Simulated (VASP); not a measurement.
# NaHF2 (R-3m) in VASP: notebook

Runs on NaHF2. Level: PBEsol. Tasks: vibrations by perturbation theory.

All numbers are computed with VASP 6.6.1; they aren't measurements. Logs are shortened: lines on timing, memory, paths and dates and some standing lists are left out, and cuts for length are marked.

## (1) The cell of the first run

The structure is trigonal, space group R-3m (No. 166). Conventional cell: a = 3.443 Å, b = 3.443 Å, c = 13.593 Å, α = 90.00°, β = 90.00°, γ = 120.00°. Within 3.1 Å of Na (site symmetry -3m) lie 6 F at 2.29 Å and 6 H at 3.01 Å. Within 1.5 Å of H (site symmetry -3m) lie 2 F at 1.14 Å. Within 1.5 Å of F (site symmetry 3m) lie 1 H at 1.14 Å.

## (2) Vibrations by perturbation theory, PBEsol (11.63 Å³/atom)

Input file INCAR:

```
ALGO = Normal
EDIFF = 1E-8
ENCUT = 520
GGA = PS
IBRION = 8
ISIF = 2
ISMEAR = 0
LASPH = T
LCHARG = T
LREAL = F
LWAVE = F
NELM = 100
NSW = 1
PREC = Accurate
SIGMA = 0.01
```

Input file KPOINTS:

```
k-points
0
Gamma
  8 8 8
```

Input file POSCAR:

```
NaHF2
1.0
    1.7214897317      0.9939025600      4.5310875360
   -1.7214897317      0.9939025600      4.5310875360
    0.0000000000     -1.9878051200      4.5310875360
Na H F
1 1 2
Direct
    0.0000000000      0.0000000000      0.0000000000
    0.5000000000      0.5000000000      0.5000000000
    0.4162519445      0.4162519445      0.4162519445
    0.5837480555      0.5837480555      0.5837480555
```

Potentials or basis: VASP PAW PBE potentials, release 64 (Na_pv, H, F).

Run with:

```console
> cat potpaw_PBE.64/Na_pv/POTCAR potpaw_PBE.64/H/POTCAR potpaw_PBE.64/F/POTCAR > POTCAR
> mpirun -np 1 vasp_std > vasp.out
```

OUTCAR:

```text
EDIFF = 1E-8
   ENCUT = 520
   GGA = PS
   IBRION = 8
   ISIF = 2
   ISMEAR = 0
   LASPH = T
   LREAL = F
   NELM = 100
   NSW = 1
   PREC = Accurate

 ion  position               nearest neighbor table
   1  0.000  0.000  0.000-   4 2.29   3 2.29   4 2.29   4 2.29   3 2.29   3 2.29
   2  0.500  0.500  0.500-   3 1.14   4 1.14
   3  0.416  0.416  0.416-   2 1.14   1 2.29   1 2.29   1 2.29
   4  0.584  0.584  0.584-   2 1.14   1 2.29   1 2.29   1 2.29

  LATTYP: Found a trigonal (rhomboedric) cell.
 ALAT       =     4.9479413349
 COS(alpha) =     0.7579027896

  Lattice vectors:

 A1 = (   1.7214897317,   0.9939025600,   4.5310875360)
 A2 = (  -1.7214897317,   0.9939025600,   4.5310875360)
 A3 = (   0.0000000000,  -1.9878051200,   4.5310875360)

Analysis of symmetry for initial positions (statically):
=====================================================================
 Subroutine PRICEL returns:
 Original cell was already a primitive cell.

 Routine SETGRP: Setting up the symmetry group for a
 trigonal (rhombohedral) supercell.

 Subroutine GETGRP returns: Found 12 space group operations
 (whereof 12 operations were pure point group operations)
 out of a pool of 12 trial point group operations.

The static configuration has the point symmetry D_3d.

Analysis of symmetry for dynamics (positions and initial velocities):
=====================================================================
 Subroutine PRICEL returns:
 Original cell was already a primitive cell.

 Routine SETGRP: Setting up the symmetry group for a
 trigonal (rhombohedral) supercell.

 Subroutine GETGRP returns: Found 12 space group operations
 (whereof 12 operations were pure point group operations)
 out of a pool of 12 trial point group operations.

[... 626 lines left out ...]
  free  energy   TOTEN  =       -17.6956798800 eV

  energy  without entropy=      -17.6956798800  energy(sigma->0) =      -17.69567988

[... ionic steps 2 to 9 ...]

--------------------------------------- Ionic step       10  -------------------------------------------

------------------------ aborting loop because EDIFF is reached ----------------------------------------

[... ionic steps 11 to 11 ...]

--------------------------------------- Ionic step       12  -------------------------------------------

 Free energy of the ion-electron system (eV)
  ---------------------------------------------------
  ---------------------------------------------------
  free energy    TOTEN  =        -0.54137224 eV

  energy without entropy =       -0.54137224

------------------------ aborting loop because EDIFF is reached ----------------------------------------

 INTERNAL STRAIN TENSOR  FOR ION    3  DIRECTION 3   (eV/Angst):
 -----------------------------------------------------------------------------
    -2.51144  0.00000  0.00000
     0.00000 -2.51144 -0.00000
    -0.00000 -0.00000 28.35266

 INTERNAL STRAIN TENSOR FOR ION    4 for displacements in x,y,z  (eV/Angst):
          X           Y           Z          XY          YZ          ZX
  --------------------------------------------------------------------------------
  x     0.00000     0.00000     0.00000    -1.12390     0.00000     2.30485
  y    -1.12390     1.12390    -0.00000     0.00000     2.03841    -0.00000
  z     2.51144     2.51144   -28.35266     0.00000     0.00000     0.00000

 SECOND DERIVATIVES (NOT SYMMETRIZED)
 ------------------------------------
               1X          1Y          1Z          2X          2Y          2Z          3X          3Y          3Z          4X          4Y          4Z
  1X    -3.153475    0.000000    0.000000    0.157221    0.000000    0.000000    1.498127    0.000000    0.000000    1.498127    0.000000    0.000000
  1Y     0.000000   -3.153475    0.000000    0.000000    0.157221    0.000000    0.000000    1.498127    0.000000    0.000000    1.498127    0.000000
  1Z     0.000000   -0.000000   -3.343918    0.000000    0.000000    2.703325    0.000000    0.000000    0.320296    0.000000    0.000000    0.320296
  2X     0.154087    0.000000   -0.000000   -4.772037    0.000000    0.000000    2.308975    0.000000    0.000000    2.308975    0.000000    0.000000
  2Y     0.000000    0.154087   -0.000000    0.000000   -4.772037   -0.000000    0.000000    2.308975    0.000000    0.000000    2.308975    0.000000
  2Z     0.000000    0.000000    2.690948    0.000000    0.000000  -11.469020    0.000000    0.000000    4.389036    0.000000    0.000000    4.389036
  3X     1.497817    0.000000    0.000000    2.309922    0.000000    0.000000   -2.785464    0.000000    0.000000   -1.022276    0.000000    0.000000
  3Y     0.000000    1.497817    0.000000    0.000000    2.309922    0.000000    0.000000   -2.785464    0.000000    0.000000   -1.022276    0.000000
  3Z     0.000000   -0.000000    0.303425    0.000000    0.000000    4.380681    0.000000    0.000000  -17.707608    0.000000    0.000000   13.023503
  4X     1.497817    0.000000    0.000000    2.309922    0.000000    0.000000   -1.022276    0.000000    0.000000   -2.785464    0.000000    0.000000
  4Y     0.000000    1.497817    0.000000    0.000000    2.309922    0.000000    0.000000   -1.022276    0.000000    0.000000   -2.785464    0.000000
  4Z     0.000000   -0.000000    0.303425    0.000000    0.000000    4.380681    0.000000    0.000000   13.023503    0.000000    0.000000  -17.707608

 Eigenvectors and eigenvalues of the dynamical matrix
 ----------------------------------------------------

   1 f  =   53.413184 THz   335.604934 2PiTHz 1781.672044 cm-1   220.899081 meV
             X         Y         Z           dx          dy          dz
      0.000000  0.000000  0.000000     0.000000    0.000000   -0.048141
      0.000000  0.000000  6.796631     0.000000    0.000000    0.991198
      0.000000  0.000000  5.658222    -0.000000   -0.000000   -0.087202
      0.000000  0.000000  7.935041    -0.000000   -0.000000   -0.087202
[... 71 lines left out ...]
  12 f/i=    0.028553 THz     0.179406 2PiTHz    0.952436 cm-1     0.118087 meV
             X         Y         Z           dx          dy          dz
      0.000000  0.000000  0.000000     0.000000   -0.000000   -0.605670
      0.000000  0.000000  6.796631     0.000000   -0.000000   -0.127145
      0.000000  0.000000  5.658222     0.000000   -0.000000   -0.555427
      0.000000  0.000000  7.935041     0.000000   -0.000000   -0.555427

--------------------------------------------------------------------------------------------------------

 ELASTIC MODULI CONTR FROM IONIC RELAXATION (kBar)
 Direction    XX          YY          ZZ          XY          YZ          ZX
 --------------------------------------------------------------------------------
 XX         -63.4894     35.2121    159.6165     -0.0000     89.5073      0.0000
 YY          35.2121    -63.4894    159.6165      0.0000    -89.5073     -0.0000
 ZZ         159.6165    159.6165  -1801.9720     -0.0000      0.0000      0.0000
 XY          -0.0000      0.0000     -0.0000    -49.3508      0.0000    101.2066
 YZ          89.5073    -89.5073      0.0000      0.0000   -162.3390     -0.0000
 ZX           0.0000     -0.0000      0.0000    101.2066     -0.0000   -207.5505
 --------------------------------------------------------------------------------
```

stdout:

```text
POSCAR found type information on POSCAR NaH F
 POSCAR found :  3 types and       4 ions
 scaLAPACK will be used
 -----------------------------------------------------------------------------
|                                                                             |
|                                                                             |
|     You enforced a specific xc type in the INCAR file but a different       |
[... 22 lines left out ...]
 Linear response progress:
 first order change of Fermi-energy   0.15029E-03
 force on displaced ion       2 direction 3 :   0.000   0.000 -11.469
 Linear response progress:
 first order change of Fermi-energy  -0.54550E-01
 force on displaced ion       3 direction 1 :  -2.785   0.001  -0.000
 Linear response progress:
 first order change of Fermi-energy  -0.13171E+01
 force on displaced ion       3 direction 3 :   0.000  -0.000 -17.708
 Linear response finished
```

Run time: 23 min. Hardware: 1 thread of Intel Xeon Platinum 8259CL at 2.50GHz (Skylake/Cascade Lake), shared host; peak memory 0.59 GiB.

What came out:

- Highest phonon frequency at Γ, LO-TO splitting left out: 1782 cm⁻¹

Phonon frequencies in cm⁻¹ (negative: imaginary):
```csv
q point,frequencies
"(0.000, 0.000, 0.000)",-1 0 0 159 159 226 243 243 663 1153 1153 1782
```

Caveat: the cell stands under pressure or tension, which shifts response properties; the PAW data sets were made with another functional, which shifts forces and pressure a little.

(Part 1 of 2 ends here.)
